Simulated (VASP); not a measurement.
# Fe (P6_3/mmc) in VASP: single point with PBEsol

Aim: the single point of Fe with PBEsol.

Everything below comes from runs of VASP 6.6.1. Logs are shortened: lines on timing, memory, paths and dates and some standing lists are left out, and cuts for length are marked.

## Step 1: The cell of the first run

It takes space group P6_3/mmc (No. 194, hexagonal). Conventional cell: a = 2.419 Å, b = 2.419 Å, c = 7.798 Å, α = 90.00°, β = 90.00°, γ = 120.00°. Within 3.2 Å of Fe (site symmetry -3m) lie 12 Fe at 2.40 to 2.42 Å. Fe (site symmetry -6m2) has 12 Fe at 2.40 to 2.42 Å within 3.2 Å.

This isn't the form of Fe at room conditions, which is bcc.

## Step 2: Single point, PBEsol, collinear spin

Contents of INCAR:

```
PREC     = Accurate       # precision mode
ENCUT    = 520            # plane-wave cutoff, eV
EDIFF    = 1E-6           # SCF threshold, eV
ISMEAR   = -1             # smearing method
SIGMA    = 0.05           # smearing width, eV
LREAL    = F              # projectors in reciprocal space
LASPH    = T              # aspherical terms in the spheres
NELM     = 150            # most SCF steps
ALGO     = Normal         # electronic algorithm
ISIF     = 2              # what is computed and relaxed
LWAVE    = F              # write WAVECAR
LCHARG   = F              # write CHGCAR
ISPIN    = 2              # spin polarisation
MAGMOM   = 0.021 0.021 -0.49 -0.49 # initial moments
LORBIT   = 11             # projections on sites
LMAXMIX  = 4              # l up to which the mixer works
GGA      = PS             # functional
NBANDS   = 28             # bands
```

Contents of KPOINTS:

```
regular mesh
0
Gamma
  20 20 6
```

Contents of POSCAR:

```
Fe
1.0
    2.4191375546      0.0000000000      0.0000000000
   -1.2095687773      2.0950345775      0.0000000000
    0.0000000000      0.0000000000      7.7982746541
Fe
4
Direct
    0.0000000000      0.0000000000      0.0000000000
    0.0000000000      1.0000000000      0.5000000000
    0.3333333333      0.6666666667      0.2500000000
    0.6666666667      0.3333333333      0.7500000000
```

Potentials or basis: VASP PAW PBE potentials, release 64 (Fe).

Command:

```bash
$ cat potpaw_PBE.64/Fe/POTCAR > POTCAR
$ mpirun -np 1 vasp_std > vasp.out
```

OUTCAR:

```text
PREC = Accurate
   ENCUT = 520
   EDIFF = 1E-6
   ISMEAR = -1
   LREAL = F
   LASPH = T
   NELM = 150
   ISIF = 2
   ISPIN = 2
   LORBIT = 11
   GGA = PS

 ion  position               nearest neighbor table
   1  0.000  0.000  0.000-   3 2.40   4 2.40   3 2.40   4 2.40   4 2.40   3 2.40
   2  0.000  0.000  0.500-   3 2.40   4 2.40   3 2.40   4 2.40   4 2.40   3 2.40
   3  0.333  0.667  0.250-   1 2.40   2 2.40   1 2.40   2 2.40   1 2.40   2 2.40
   4  0.667  0.333  0.750-   1 2.40   2 2.40   1 2.40   2 2.40   1 2.40   2 2.40

  LATTYP: Found a hexagonal cell.
 ALAT       =     2.4191375546
 C/A-ratio  =     3.2235763689

  Lattice vectors:

 A1 = (   2.4191375546,   0.0000000000,   0.0000000000)
 A2 = (  -1.2095687773,   2.0950345775,   0.0000000000)
 A3 = (   0.0000000000,   0.0000000000,   7.7982746541)

Analysis of symmetry for initial positions (statically):
=====================================================================
 Subroutine PRICEL returns:
 Original cell was already a primitive cell.

 Routine SETGRP: Setting up the symmetry group for a
 hexagonal supercell.

 Subroutine GETGRP returns: Found 24 space group operations
 (whereof 12 operations were pure point group operations)
 out of a pool of 24 trial point group operations.

The static configuration has the point symmetry D_3d.
 The point group associated with its full space group is D_6h.

Analysis of symmetry for dynamics (positions and initial velocities):
=====================================================================
 Subroutine PRICEL returns:
 Original cell was already a primitive cell.

 Routine SETGRP: Setting up the symmetry group for a
 hexagonal supercell.

 Subroutine GETGRP returns: Found 24 space group operations
 (whereof 12 operations were pure point group operations)
 out of a pool of 24 trial point group operations.

The dynamic configuration has the point symmetry D_3d.
 The point group associated with its full space group is D_6h.

Analysis of structural, dynamic, and magnetic symmetry:
=====================================================================
 Subroutine PRICEL returns:
 Original cell was already a primitive cell.

 Routine SETGRP: Setting up the symmetry group for a
 hexagonal supercell.

 Subroutine GETGRP returns: Found 24 space group operations
 (whereof 12 operations were pure point group operations)
 out of a pool of 24 trial point group operations.

The overall configuration has the point symmetry D_3d.
 The point group associated with its full space group is D_6h.

 Subroutine INISYM returns: Found 24 space group operations
 (whereof 12 operations are pure point group operations),
 and found     1 'primitive' translations

----------------------------------------------------------------------------------------

                                     Primitive cell

  volume of cell :      39.5230

  direct lattice vectors                    reciprocal lattice vectors
     2.419137555  0.000000000  0.000000000     0.413370458  0.238659545  0.000000000
    -1.209568777  2.095034577  0.000000000     0.000000000  0.477319091  0.000000000
     0.000000000  0.000000000  7.798274654     0.000000000  0.000000000  0.128233493

  length of vectors
     2.419137555  2.419137555  7.798274654     0.477319091  0.477319091  0.128233493

  position of ions in fractional coordinates (direct lattice)
     0.000000000  0.000000000  0.000000000
     0.000000000  0.000000000  0.500000000
     0.333333333  0.666666667  0.250000000
     0.666666667  0.333333333  0.750000000

  ion indices of the primitive-cell ions
   primitive index   ion index
                 1           1
                 2           2
                 3           3
                 4           4

----------------------------------------------------------------------------------------

 KPOINTS: regular mesh

Automatic generation of k-mesh.
 Grid dimensions read from file:
 generate k-points for:   20   20    6

 Generating k-lattice:

  Cartesian coordinates                     Fractional coordinates (reciprocal lattice)
     0.020668523  0.011932977  0.000000000     0.050000000  0.000000000  0.000000000
     0.000000000  0.023865955  0.000000000     0.000000000  0.050000000  0.000000000
     0.000000000  0.000000000  0.021372249     0.000000000  0.000000000  0.166666667

  Length of vectors
     0.023865955  0.023865955  0.021372249

  Shift w.r.t. Gamma in fractional coordinates (k-lattice)
     0.000000000  0.000000000  0.000000000

 Subroutine IBZKPT returns following result:
 ===========================================

 Found    176 irreducible k-points:

 Following reciprocal coordinates:
            Coordinates               Weight
  0.000000  0.000000  0.000000      1.000000
  0.050000  0.000000  0.000000      6.000000
  0.100000  0.000000  0.000000      6.000000
  0.150000 -0.000000  0.000000      6.000000
  0.200000  0.000000  0.000000      6.000000
  0.250000  0.000000  0.000000      6.000000
[... 16 lines left out ...]
  0.200000  0.100000  0.000000     12.000000
  0.250000  0.100000  0.000000     12.000000
 [... further k-points ...]
   k-points           NKPTS =    176   k-points in BZ     NKDIM =    176   number of bands    NBANDS=     28
   number of dos      NEDOS =    301   number of ions     NIONS =      4
   total plane-waves  NPLWV =  19440
   dimension x,y,z NGX =    18 NGY =   18 NGZ =   60
   dimension x,y,z NGXF=    36 NGYF=   36 NGZF=  120
   ions per type =               4
   NGX,Y,Z   is equivalent  to a cutoff of  12.37, 12.37, 12.79 a.u.
   NGXF,Y,Z  is equivalent  to a cutoff of  24.74, 24.74, 25.58 a.u.
 SYSTEM =  unknown system
   PREC   = accura    normal or accurate (medium, high low for compatibility)
   ISTART =      0    job   : 0-new  1-cont  2-samecut
   ICHARG =      2    charge: 1-file 2-atom 10-const
   ISPIN  =      2    spin polarized calculation?
   LNONCOLLINEAR =      F non collinear calculations
   LSORBIT =      F    spin-orbit coupling
   LASPH  =      T    aspherical Exc in radial PAW
   ENCUT  =  520.0 eV  38.22 Ry    6.18 a.u.   4.50  4.50 14.50*2*pi/ulx,y,z
   NELM   =    150;   NELMIN=  2; NELMDL= -5     # of ELM steps
   EDIFF  = 0.1E-05   stopping-criterion for ELM
   LREAL  =      F    real-space projection
   EDIFFG = 0.1E-04   stopping-criterion for IOM
   NSW    =      0    number of steps for IOM
   IBRION =     -1    ionic relax: 0-MD 1-quasi-New 2-CG
   NFREE  =      0    steps in history (QN), initial steepest desc. (CG)
   ISIF   =      2    stress and relaxation
   ISYM   =      2    0-nonsym 1-usesym 2-fastsym
   POTIM  = 0.5000    time-step for ionic-motion
   TEBEG  =    0.0;   TEEND  =   0.0 temperature during run
   PSTRESS=    0.0 pullay stress
   NELECT =      32.0000    total number of electrons
   NUPDOWN=      -1.0000    fix difference up-down
   EMIN   =  10.00;   EMAX   =-10.00  energy-range for DOS
   EFERMI =   0.00;   METHOD = LEGACY
   ISMEAR =    -1;   SIGMA  =   0.05  broadening in eV -4-tet -1-fermi 0-gaus
   EFERMI_NEDOS =   21; number of points for ismear=-14 and -15
   IALGO  =     38    algorithm
   IMIX   =      4    mixing-type and parameters
     AMIX     =   0.40;   BMIX     =  1.00
     AMIX_MAG =   1.60;   BMIX_MAG =  1.00
  volume/ion in A,a.u.               =       9.88        66.68
  Fermi-wavevector in a.u.,A,eV,Ry     =   1.525837  2.883413 31.676781  2.328178
  Thomas-Fermi vector in A             =   2.633952
   LORBIT       =     11    0 simple, 1 ext, 2 COOP (PROOUT), +10 PAW based schemes
   GGA     = PS    functional components
   LHFCALC =     F    Hartree Fock is set to
   AEXX    =    0.0000 exact exchange contribution
   IVDW    =     0    specifies the selected vdW correction
   LEPSILON=     F    determine dielectric tensor
   LRPA    =     F    only Hartree local field effects (RPA)
 spin polarized calculation
  energy-cutoff  :      520.00
  volume of cell :       39.52
 maximum number of plane-waves:      1087
 NGX is ok and might be reduce to    18

 number of electron      32.0000025 magnetization      -0.9036697

 Free energy of the ion-electron system (eV)
  ---------------------------------------------------
  ext. energy  EPLUGINS =         0.00000000
  ---------------------------------------------------
  free energy    TOTEN  =       -35.53291549 eV

  energy without entropy =      -35.48206750  energy(sigma->0) =      -35.50749150

 E-fermi :   7.0908     XC(G=0): -14.1330

 val. band max:        7.0902780973   @ k =   0.3500   0.1000   0.1667
 cond. band min:       7.0972235908   @ k =   0.2500   0.1000   0.5000
 fundamental gap:      0.0069454935
 Fermi energy:         7.0907683243

 spin component 1

 k-point     1 :       0.0000    0.0000    0.0000
  band No.  band energies     occupation
      1      -2.0236      1.00000
      2       0.3922      1.00000
      3       0.4260      1.00000
      4       2.0188      1.00000
      5       4.8404      1.00000
      6       4.9827      1.00000
[... 20 lines left out ...]
     27      24.2070      0.00000
[... 691 lines left out ...]
      6       4.0783      1.00000
[... 20 lines left out ...]
     27      21.8780      0.00000
     28      22.0362      0.00000

 [... further k-points ...]

 spin component 2

 k-point     1 :       0.0000    0.0000    0.0000
  band No.  band energies     occupation
      1      -2.0581      1.00000
      2       0.3483      1.00000
      3       0.3827      1.00000
      4       1.9091      1.00000
      5       4.6842      1.00000
      6       4.8445      1.00000
[... 20 lines left out ...]
     27      24.1543      0.00000
[... 691 lines left out ...]
      6       3.8381      1.00000
[... 20 lines left out ...]
     27      21.8138      0.00000
     28      21.8999      0.00000

 [... further k-points ...]

------------------------ aborting loop because EDIFF is reached ----------------------------------------

  FORCE on cell =-STRESS in cart. coord.  units (eV):
  Direction    XX          YY          ZZ          XY          YZ          ZX
  --------------------------------------------------------------------------------------
  -------------------------------------------------------------------------------------
  Total       -0.0975248     -0.0975248     -0.1894629     -0.0000000      0.0000000      0.0000000
  in kB       -3.9534421     -3.9534421     -7.6804132     -0.0000000      0.0000000      0.0000000
  external PRESSURE =      -5.1957658 kB  Pullay stress =       0.0000000 kB

 VOLUME and BASIS-vectors are now :
 -----------------------------------------------------------------------------
  energy-cutoff  :      520.00
  volume of cell :       39.52
      direct lattice vectors                 reciprocal lattice vectors
     2.419137555  0.000000000  0.000000000     0.413370458  0.238659545  0.000000000
    -1.209568777  2.095034577  0.000000000     0.000000000  0.477319091  0.000000000
     0.000000000  0.000000000  7.798274654     0.000000000  0.000000000  0.128233493

 POSITION                                       TOTAL-FORCE (eV/Angst)
 -----------------------------------------------------------------------------------
      0.00000      0.00000      0.00000        -0.000000      0.000000      0.000000
      0.00000      0.00000      3.89914        -0.000000      0.000000      0.000000
     -0.00000      1.39669      1.94957        -0.000000      0.000000     -0.000000
      1.20957      0.69834      5.84871         0.000000     -0.000000     -0.000000
 -----------------------------------------------------------------------------------
    total drift:                                0.000000     -0.000000      0.000000

  FREE ENERGIE OF THE ION-ELECTRON SYSTEM (eV)
  ---------------------------------------------------
  free  energy   TOTEN  =       -35.5329154933 eV

  energy  without entropy=      -35.4820675034  energy(sigma->0) =      -35.50749150

 total charge

# of ion       s       p       d       tot
------------------------------------------
    1        0.557   0.672   6.369   7.597
    2        0.557   0.672   6.369   7.597
    3        0.556   0.674   6.366   7.596
    4        0.556   0.674   6.366   7.596
--------------------------------------------------
tot          2.225   2.692  25.470  30.387

 magnetization (x)

# of ion       s       p       d       tot
------------------------------------------
    1        0.003   0.007   0.011   0.020
    2        0.003   0.007   0.011   0.020
    3        0.001   0.001  -0.466  -0.463
    4        0.001   0.001  -0.466  -0.463
--------------------------------------------------
tot          0.008   0.016  -0.909  -0.886
```

Run time: 7.3 min. Hardware: 1 thread of AMD EPYC 7R13, shared host; peak memory 0.36 GiB.

What came out:

* Free energy: -35.5329 eV
* Pressure: -0.5 GPa
* Net moment: -0.90 μB per cell
* Site moments: Fe +0.02, -0.46 (each value once) μB
* Valence electrons inside the program's atomic spheres: Fe 7.60

Stress tensor (GPa, compression positive):
```
-0.40  0.00  0.00
 0.00 -0.40  0.00
 0.00  0.00 -0.77
```

Levels at points of the mesh, in eV from the Fermi level:
Spin up:
```csv
k point,band 13,band 14,band 15,band 16,band 17,band 18
"(0.00, 0.00, 0.00)",-1.37,-1.27,-1.27,-0.42,-0.42,0.27
"(0.50, 0.00, 0.00)",-0.30,0.90,1.03,1.03,1.14,1.29
"(0.00, 0.00, 0.50)",-1.48,-1.48,-1.22,-1.22,-0.10,-0.10
"(0.50, 0.00, 0.50)",-0.32,-0.32,0.69,0.69,1.06,1.06
```
Spin down:
```csv
k point,band 14,band 15,band 16,band 17,band 18,band 19
"(0.00, 0.00, 0.00)",-1.41,-1.41,-0.57,-0.57,-0.31,-0.31
"(0.50, 0.00, 0.00)",0.80,0.81,0.82,0.88,0.96,1.10
"(0.00, 0.00, 0.50)",-1.68,-1.30,-1.30,-0.39,-0.39,-0.39
"(0.50, 0.00, 0.50)",-0.55,0.40,0.40,0.82,0.82,1.10
```

Caveat: the PAW data sets were made with another functional, which shifts forces and pressure a little.
